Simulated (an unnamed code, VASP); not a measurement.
# One calculation of Si5Ge2, two programs

```xyz
7
Lattice="3.2908 1.9000 4.3324 -3.2908 1.9000 4.3324 0.0000 -3.7999 4.3324" Properties=species:S:1:pos:R:3 pbc="T T T"
Si    0.0000    0.0000    1.4953
Si    0.0000    0.0000   11.5020
Si    2.3681    0.3017    4.3324
Si   -1.4453    1.9000    4.3324
Si   -0.9228   -2.2016    4.3324
Ge    0.0000    0.0000    9.0860
Ge    0.0000    0.0000    3.9113
```

Alike in both runs: task relaxation of cell and atoms; functional PBE; k mesh 6 × 6 × 6; occupations gaussian, width 0.02 eV; no spin polarisation.

|  | VASP | unnamed code |
| --- | --- | --- |
| version | VASP 6.6.1 | unnamed code |
| potentials or method | VASP PAW PBE potentials, release 64 (Si, Ge_d) | scalar-relativistic, plane waves, PAW |
| plane-wave cutoff (eV) | 600 | 420 |
| valence electrons in the cell | 48 | 48 |

The unnamed code gave:

* gap on the k mesh at the Fermi level, each at its own relaxed structure (eV): 0.72
* relaxed volume (Å³/atom): 23.34
* relaxed length of the cell vector where the two differ most in proportion (Å): 5.782

Q: Which values does VASP return?

A: gap on the k mesh at the Fermi level, each at its own relaxed structure (eV): 0.72; relaxed volume (Å³/atom): 23.31; relaxed length of the cell vector where the two differ most in proportion (Å): 5.780.

Cost of the runs:

|  | VASP | unnamed code |
| --- | --- | --- |
| wall time | not given | 113 s |
| run on | 1 core | 1 thread |
| processor | Intel Xeon Platinum 8259CL (Skylake/Cascade Lake) | Intel Xeon at 2.5 GHz (Skylake/Cascade Lake) |
| launch command | `mpirun -np 1 vasp_std > vasp.out` | `dft run input.yaml --threads 1 --pin off --max-ram 2560MiB --backend cpu --events-out ev --progress --plain --runs-dir out` |

Each run was timed once on a shared host, so it is rough. The unnamed code's time covers its whole relaxation, of 4 steps. The unnamed code was a development build. These times show the scale of the cost.
